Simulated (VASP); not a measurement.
Sn: single point with PBE

Sn:

```xyz
1
Lattice="-1.9031 1.9031 1.9031 1.9031 -1.9031 1.9031 1.9031 1.9031 -1.9031" Properties=species:S:1:pos:R:3 pbc="T T T"
Sn    0.0000    0.0000    0.0000
```

This isn't the form of Sn at room conditions, which is tetragonal (white tin).

```
Program             : VASP 6.6.1
Task                : single point
Functional          : PBE
Potentials or basis : VASP PAW PBE potentials, release 64 (Sn_d)
Cutoff              : 520 eV
k mesh              : 15 × 15 × 15
Occupations         : fermi-dirac, width 0.03 eV
Spin                : non-collinear spin, zero start, spin-orbit coupling
Starting moments    : [[0.0, 0.0, 0.0]] μB
```

- Pressure: 0.0 GPa
- Net moment: 0.00 μB per cell
- Valence electrons inside the program's atomic spheres: Sn 12.14

Moments on the atoms (μB; x, y, z):
```
Sn  0.00 0.00 0.00
```

It took 3.8 min on 1 thread of AMD EPYC 7R43 64-Core Processor (Zen 3) (shared host), peak memory 0.27 GiB.
